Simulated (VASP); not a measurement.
# Sn3Se (Cmmm) in VASP: further runs

Runs on Sn3Se. Level: PBE. Tasks: single point.

Everything below comes from runs of VASP 6.6.1. Logs are shortened: lines on timing, memory, paths and dates and some standing lists are left out, and cuts for length are marked.

### Step 1. The cell of the first run

Symmetry: Cmmm, No. 65, orthorhombic system. The conventional cell has a = 6.469 Å, b = 6.973 Å, c = 4.753 Å, α = 90.00°, β = 90.00°, γ = 90.00°. Within 4.3 Å of Sn (site symmetry 2/m) lie 8 Sn at 3.23 to 3.49 Å and 4 Se at 3.36 Å. Sn (site symmetry mmm) has 4 Se at 3.23 to 3.49 Å and 8 Sn at 3.36 Å within 4.3 Å. Within 4.3 Å of Se (site symmetry mmm) lie 12 Sn at 3.23 to 3.49 Å.

### Step 2. Single point, PBE (strain -0.0750 x Voigt [0, 0, 0, 0, 1, 0])

File INCAR:

```
ALGO = Normal
EDIFF = 1E-6
ENCUT = 520
GGA = PE
ISIF = 2
ISMEAR = 0
LASPH = True
LCHARG = True
LELF = True
LREAL = False
LVHAR = True
LWAVE = False
NBANDS = 32
NELM = 100
PREC = Accurate
SIGMA = 0.15
```

File KPOINTS:

```
k-points
0
Gamma
  10 10 10
```

File POSCAR:

```
Sn3Se
1.0
    4.7527271798      0.0000000000     -0.1782272692
    0.0000000000      4.7527271798      0.0000000000
   -0.1782272692      0.0000000000      4.7527271798
Sn Se
3 1
Direct
    0.0000000000      0.5000000000      0.5000000000
    0.5000000000      0.0000000000      0.5000000000
    0.5000000000      0.5000000000      0.0000000000
    0.0000000000      0.0000000000      0.0000000000
```

Potentials or basis: VASP PAW PBE potentials, release 64 (Sn_d, Se).

Launch:

```bash
$ cat potpaw_PBE.64/Sn_d/POTCAR potpaw_PBE.64/Se/POTCAR > POTCAR
$ mpirun -np 1 vasp_std > vasp.out
```

OUTCAR:

```text
EDIFF = 1E-6
   ENCUT = 520
   GGA = PE
   ISIF = 2
   ISMEAR = 0
   LASPH = True
   LREAL = False
   NELM = 100
   PREC = Accurate

 ion  position               nearest neighbor table
   1  0.000  0.500  0.500-   3 3.23   3 3.23   2 3.36   2 3.36   2 3.36   2 3.36   3 3.49   3 3.49

   2  0.500  0.000  0.500-   4 3.23   4 3.23   1 3.36   3 3.36   1 3.36   3 3.36   3 3.36   1 3.36
                             3 3.36   1 3.36
   3  0.500  0.500  0.000-   1 3.23   1 3.23   2 3.36   2 3.36   2 3.36   2 3.36   1 3.49   1 3.49

   4  0.000  0.000  0.000-   2 3.23   2 3.23

  LATTYP: Found a base centered orthorhombic cell.
 ALAT       =     6.4693198146
 B/A-ratio  =     1.0779220779
 C/A-ratio  =     0.7346563960

  Lattice vectors:

 A1 = (  -0.1782272692,   0.0000000000,   4.7527271798)
 A2 = (   4.7527271798,   0.0000000000,  -0.1782272692)
 A3 = (   0.0000000000,   4.7527271798,   0.0000000000)

Analysis of symmetry for initial positions (statically):
=====================================================================
 Subroutine PRICEL returns:
 Original cell was already a primitive cell.

 Routine SETGRP: Setting up the symmetry group for a
 base centered orthorhombic supercell.

 Subroutine GETGRP returns: Found  8 space group operations
 (whereof  8 operations were pure point group operations)
 out of a pool of  8 trial point group operations.

The static configuration has the point symmetry D_2h.

Analysis of symmetry for dynamics (positions and initial velocities):
=====================================================================
 Subroutine PRICEL returns:
 Original cell was already a primitive cell.

 Routine SETGRP: Setting up the symmetry group for a
 base centered orthorhombic supercell.

 Subroutine GETGRP returns: Found  8 space group operations
 (whereof  8 operations were pure point group operations)
 out of a pool of  8 trial point group operations.

The dynamic configuration has the point symmetry D_2h.

 Subroutine INISYM returns: Found  8 space group operations
 (whereof  8 operations are pure point group operations),
 and found     1 'primitive' translations

----------------------------------------------------------------------------------------

                                     Primitive cell

  volume of cell :     107.2056

  direct lattice vectors                    reciprocal lattice vectors
     4.752727180  0.000000000 -0.178227269     0.210701812  0.000000000  0.007901318
     0.000000000  4.752727180  0.000000000     0.000000000  0.210405513  0.000000000
    -0.178227269  0.000000000  4.752727180     0.007901318  0.000000000  0.210701812

  length of vectors
     4.756067767  4.752727180  4.756067767     0.210849910  0.210405513  0.210849910

  position of ions in fractional coordinates (direct lattice)
     0.000000000  0.500000000  0.500000000
     0.500000000  0.000000000  0.500000000
     0.500000000  0.500000000  0.000000000
     0.000000000  0.000000000  0.000000000

  ion indices of the primitive-cell ions
   primitive index   ion index
                 1           1
                 2           2
                 3           3
                 4           4

----------------------------------------------------------------------------------------

 KPOINTS: k-points

Automatic generation of k-mesh.
 Grid dimensions read from file:
 generate k-points for:   10   10   10

 Generating k-lattice:

  Cartesian coordinates                     Fractional coordinates (reciprocal lattice)
     0.021070181  0.000000000  0.000790132     0.100000000  0.000000000  0.000000000
     0.000000000  0.021040551  0.000000000     0.000000000  0.100000000  0.000000000
     0.000790132  0.000000000  0.021070181     0.000000000  0.000000000  0.100000000

  Length of vectors
     0.021084991  0.021040551  0.021084991

  Shift w.r.t. Gamma in fractional coordinates (k-lattice)
     0.000000000  0.000000000  0.000000000

 Subroutine IBZKPT returns following result:
 ===========================================

 Found    186 irreducible k-points:

 Following reciprocal coordinates:
            Coordinates               Weight
  0.000000  0.000000  0.000000      1.000000
  0.100000  0.000000  0.000000      4.000000
  0.200000  0.000000  0.000000      4.000000
  0.300000  0.000000  0.000000      4.000000
  0.400000  0.000000 -0.000000      4.000000
  0.500000  0.000000  0.000000      2.000000
[... 16 lines left out ...]
  0.400000  0.300000 -0.000000      8.000000
  0.500000  0.300000  0.000000      4.000000
 [... further k-points ...]
   k-points           NKPTS =    186   k-points in BZ     NKDIM =    186   number of bands    NBANDS=     32
   number of dos      NEDOS =    301   number of ions     NIONS =      4
   total plane-waves  NPLWV =  46656
   dimension x,y,z NGX =    36 NGY =   36 NGZ =   36
   dimension x,y,z NGXF=    72 NGYF=   72 NGZF=   72
   ions per type =               3   1
   NGX,Y,Z   is equivalent  to a cutoff of  12.58, 12.59, 12.58 a.u.
   NGXF,Y,Z  is equivalent  to a cutoff of  25.17, 25.18, 25.17 a.u.
 SYSTEM =  unknown system
   PREC   = accura    normal or accurate (medium, high low for compatibility)
   ISTART =      0    job   : 0-new  1-cont  2-samecut
   ICHARG =      2    charge: 1-file 2-atom 10-const
   ISPIN  =      1    spin polarized calculation?
   LNONCOLLINEAR =      F non collinear calculations
   LSORBIT =      F    spin-orbit coupling
   LASPH  =      T    aspherical Exc in radial PAW
   ENCUT  =  520.0 eV  38.22 Ry    6.18 a.u.   8.84  8.84  8.84*2*pi/ulx,y,z
   NELM   =    100;   NELMIN=  2; NELMDL= -5     # of ELM steps
   EDIFF  = 0.1E-05   stopping-criterion for ELM
   LREAL  =      F    real-space projection
   EDIFFG = 0.1E-04   stopping-criterion for IOM
   NSW    =      0    number of steps for IOM
   IBRION =     -1    ionic relax: 0-MD 1-quasi-New 2-CG
   NFREE  =      0    steps in history (QN), initial steepest desc. (CG)
   ISIF   =      2    stress and relaxation
   ISYM   =      2    0-nonsym 1-usesym 2-fastsym
   POTIM  = 0.5000    time-step for ionic-motion
   TEBEG  =    0.0;   TEEND  =   0.0 temperature during run
   PSTRESS=    0.0 pullay stress
   NELECT =      48.0000    total number of electrons
   NUPDOWN=      -1.0000    fix difference up-down
   EMIN   =  10.00;   EMAX   =-10.00  energy-range for DOS
   EFERMI =   0.00;   METHOD = LEGACY
   ISMEAR =     0;   SIGMA  =   0.15  broadening in eV -4-tet -1-fermi 0-gaus
   EFERMI_NEDOS =   21; number of points for ismear=-14 and -15
   IALGO  =     38    algorithm
   IMIX   =      4    mixing-type and parameters
     AMIX     =   0.40;   BMIX     =  1.00
     AMIX_MAG =   1.60;   BMIX_MAG =  1.00
  volume/ion in A,a.u.               =      26.80       180.86
  Fermi-wavevector in a.u.,A,eV,Ry     =   1.252418  2.366727 21.341441  1.568552
  Thomas-Fermi vector in A             =   2.386320
   LORBIT       =      0    0 simple, 1 ext, 2 COOP (PROOUT), +10 PAW based schemes
   GGA     = PE    functional components
   LHFCALC =     F    Hartree Fock is set to
   AEXX    =    0.0000 exact exchange contribution
   IVDW    =     0    specifies the selected vdW correction
   LEPSILON=     F    determine dielectric tensor
   LRPA    =     F    only Hartree local field effects (RPA)
 non-spin polarized calculation
 Gauss-broadening in eV      SIGMA  =   0.15
  energy-cutoff  :      520.00
  volume of cell :      107.21
 maximum number of plane-waves:      2908
   NGX = 17   NGY = 17   NGZ = 17

 number of electron      48.0000001 magnetization

 Free energy of the ion-electron system (eV)
  ---------------------------------------------------
  ext. energy  EPLUGINS =         0.00000000
  ---------------------------------------------------
  free energy    TOTEN  =       -14.83800702 eV

  energy without entropy =      -14.81475279  energy(sigma->0) =      -14.82637991

 E-fermi :   7.1876     XC(G=0): -10.1428

 val. band max:        7.1871220432   @ k =   0.3000   0.4000   0.0000
 cond. band min:       7.1883327778   @ k =  -0.4000   0.1000   0.3000
 fundamental gap:      0.0012107346
 Fermi energy:         7.1876216148

 k-point     1 :       0.0000    0.0000    0.0000
  band No.  band energies     occupation
      1     -14.6523      2.00000
      2     -14.6356      2.00000
      3     -14.6238      2.00000
      4     -14.6073      2.00000
      5     -14.6046      2.00000
      6     -14.5796      2.00000
[... 24 lines left out ...]
     31      12.6323      0.00000
     32      12.8349      0.00000

 k-point     2 :       0.1000    0.0000    0.0000
  band No.  band energies     occupation
      1     -14.6468      2.00000
      2     -14.6325      2.00000
      3     -14.6208      2.00000
      4     -14.6053      2.00000
      5     -14.6032      2.00000
      6     -14.5762      2.00000
[... 24 lines left out ...]
     31      12.7232      0.00000
     32      12.8905      0.00000

 k-point     3 :       0.2000    0.0000    0.0000
  band No.  band energies     occupation
      1     -14.6313      2.00000
      2     -14.6267      2.00000
      3     -14.6096      2.00000
      4     -14.6030      2.00000
      5     -14.5958      2.00000
      6     -14.5666      2.00000
[... 24 lines left out ...]
     31      12.5211      0.00000
     32      13.0479      0.00000

 k-point     4 :       0.3000    0.0000    0.0000
  band No.  band energies     occupation
      1     -14.6215      2.00000
      2     -14.6116      2.00000
      3     -14.5971      2.00000
      4     -14.5904      2.00000
      5     -14.5838      2.00000
      6     -14.5527      2.00000
[... 24 lines left out ...]
     31      12.2109      0.00000
     32      13.0244      0.00000

 k-point     5 :       0.4000    0.0000   -0.0000
  band No.  band energies     occupation
      1     -14.6175      2.00000
      2     -14.6050      2.00000
      3     -14.5784      2.00000
      4     -14.5714      2.00000
      5     -14.5691      2.00000
      6     -14.5530      2.00000
[... 584 lines left out ...]
     31      12.8796      0.00000
     32      13.4337      0.00000

 k-point    22 :       0.3000    0.3000    0.0000
  band No.  band energies     occupation
      1     -14.6103      2.00000
      2     -14.6009      2.00000
      3     -14.5907      2.00000
      4     -14.5731      2.00000
      5     -14.5656      2.00000
      6     -14.5561      2.00000
[... 24 lines left out ...]
     31      13.2137      0.00000
     32      13.4478      0.00000

 k-point    23 :       0.4000    0.3000   -0.0000
  band No.  band energies     occupation
      1     -14.5987      2.00000
      2     -14.5958      2.00000
      3     -14.5839      2.00000
      4     -14.5692      2.00000
      5     -14.5580      2.00000
      6     -14.5509      2.00000
[... 24 lines left out ...]
     31      12.7315      0.00000
     32      14.2887      0.00000

 k-point    24 :       0.5000    0.3000    0.0000
  band No.  band energies     occupation
      1     -14.5977      2.00000
      2     -14.5901      2.00000
      3     -14.5762      2.00000
      4     -14.5755      2.00000
      5     -14.5584      2.00000
      6     -14.5545      2.00000
[... 24 lines left out ...]
     31      11.7906      0.00000
     32      15.2673      0.00000

 [... further k-points ...]

------------------------ aborting loop because EDIFF is reached ----------------------------------------

  FORCE on cell =-STRESS in cart. coord.  units (eV):
  Direction    XX          YY          ZZ          XY          YZ          ZX
  --------------------------------------------------------------------------------------
  -------------------------------------------------------------------------------------
  Total        0.1481284     -0.0928289      0.1481284      0.0000000      0.0000000      0.3482130
  in kB        2.2137648     -1.3873194      2.2137648      0.0000000      0.0000000      5.2040090
  external PRESSURE =       1.0134034 kB  Pullay stress =       0.0000000 kB

 VOLUME and BASIS-vectors are now :
 -----------------------------------------------------------------------------
  energy-cutoff  :      520.00
  volume of cell :      107.21
      direct lattice vectors                 reciprocal lattice vectors
     4.752727180  0.000000000 -0.178227269     0.210701812  0.000000000  0.007901318
     0.000000000  4.752727180  0.000000000     0.000000000  0.210405513  0.000000000
    -0.178227269  0.000000000  4.752727180     0.007901318  0.000000000  0.210701812

 POSITION                                       TOTAL-FORCE (eV/Angst)
 -----------------------------------------------------------------------------------
     -0.08911      2.37636      2.37636         0.000000      0.000000     -0.000000
      2.28725      0.00000      2.28725         0.000000      0.000000     -0.000000
      2.37636      2.37636     -0.08911        -0.000000      0.000000      0.000000
      0.00000      0.00000      0.00000        -0.000000      0.000000     -0.000000
 -----------------------------------------------------------------------------------
    total drift:                                0.000000      0.000000      0.000000

  FREE ENERGIE OF THE ION-ELECTRON SYSTEM (eV)
  ---------------------------------------------------
  free  energy   TOTEN  =       -14.8380070221 eV

  energy  without entropy=      -14.8147527901  energy(sigma->0) =      -14.82637991
```

It took 7.8 min on 1 thread of Intel Xeon 6975P-C (Granite Rapids), shared host; peak memory 0.58 GiB.

What came out:

```
Free energy            : -14.8380 eV
Pressure               : 0.1 GPa
Band gap on the k mesh : zero (bands 24 and 25 overlap by 2.15 eV)
```

Levels at points of the mesh, in eV from the Fermi level:
```tsv
k point	band 20	band 21	band 22	band 23	band 24	band 25	band 26	band 27	band 28	band 29
(0.00, 0.00, 0.00)	-4.40	-4.29	-4.21	-0.55	-0.04	0.38	1.84	2.29	2.85	4.10
(0.50, 0.00, 0.00)	-3.22	-3.08	-1.87	-1.77	-1.74	-0.11	1.81	2.14	2.15	2.22
(0.00, 0.50, 0.00)	-3.50	-2.97	-2.09	-1.86	-1.45	-0.10	1.55	1.75	2.00	2.87
(0.50, 0.50, 0.00)	-2.66	-2.36	-2.10	-1.90	-0.84	0.13	0.19	0.32	3.11	3.12
(0.50, 0.00, 0.50)	-2.57	-2.37	-2.07	-2.04	-0.69	-0.18	0.11	0.35	2.69	3.65
(0.50, 0.50, 0.50)	-5.24	-5.22	-5.19	-4.68	1.65	1.91	2.26	5.36	5.78	6.05
```

Caveat: the cell differs from its parent crystal (strain -0.0750 x Voigt [0, 0, 0, 0, 1, 0]); spin-orbit coupling is left out, which moves the levels of the heavy elements.

### Step 3. Single point, PBE (strain +0.0375 x Voigt [0, 0, 0, 0, 1, 0])

File INCAR:

```
SYSTEM = Sn3Se
PREC = Accurate
ENCUT = 520
EDIFF = 1E-6
ISMEAR = 0
SIGMA = 0.15
LREAL = .False.
LASPH = .True.
NELM = 80
ALGO = Normal
ISIF = 2
LWAVE = .False.
LCHARG = .True.
GGA = PE
LELF = .True.
LVHAR = .True.
NBANDS = 32
```

File KPOINTS:

```
Automatic mesh
0
Gamma
  10 10 10
  0 0 0
```

POSCAR, as its differences from that of step 2:

```diff
@@ -2,5 +2,5 @@
 1.0
-    4.7527271798      0.0000000000     -0.1782272692
+    4.7527271798      0.0000000000      0.0891136346
     0.0000000000      4.7527271798      0.0000000000
-   -0.1782272692      0.0000000000      4.7527271798
+    0.0891136346      0.0000000000      4.7527271798
 Sn Se
```

Potentials or basis: VASP PAW PBE potentials, release 64 (Sn_d, Se).

Launch:

```bash
$ cat potpaw_PBE.64/Sn_d/POTCAR potpaw_PBE.64/Se/POTCAR > POTCAR
$ mpirun -np 1 vasp_std > vasp.out
```

It took 8.9 min on 1 thread of Intel Xeon 6975P-C (Granite Rapids), shared host; peak memory 0.58 GiB.

Results (log left out):

- Free energy: -14.8452 eV
- Pressure: 0.0 GPa
- Band gap on the k mesh: zero (bands 24 and 25 overlap by 2.32 eV)

Stress tensor (GPa, compression positive):
```
 0.00  0.00 -0.10
 0.00 -0.08  0.00
-0.10  0.00  0.00
```

Levels at points of the mesh, in eV from the Fermi level:
```csv
k point,band 21,band 22,band 23,band 24,band 25,band 26,band 27,band 28
"(0.00, 0.00, 0.00)",-4.29,-4.25,-0.30,-0.06,0.16,2.03,2.27,2.53
"(0.50, 0.00, 0.00)",-3.19,-1.88,-1.78,-1.77,-0.13,1.82,2.12,2.15
"(0.00, 0.50, 0.00)",-3.10,-1.94,-1.88,-1.62,-0.13,1.81,1.84,2.08
"(0.50, 0.50, 0.00)",-2.36,-2.06,-2.00,-0.72,0.09,0.10,0.14,3.11
"(0.50, 0.00, 0.50)",-2.36,-2.05,-2.04,-0.68,-0.05,0.08,0.21,2.89
"(0.50, 0.50, 0.50)",-5.21,-5.20,-4.69,1.79,1.93,2.10,5.61,5.80
```

Caveat: the cell differs from its parent crystal (strain +0.0375 x Voigt [0, 0, 0, 0, 1, 0]); spin-orbit coupling is left out, which moves the levels of the heavy elements.
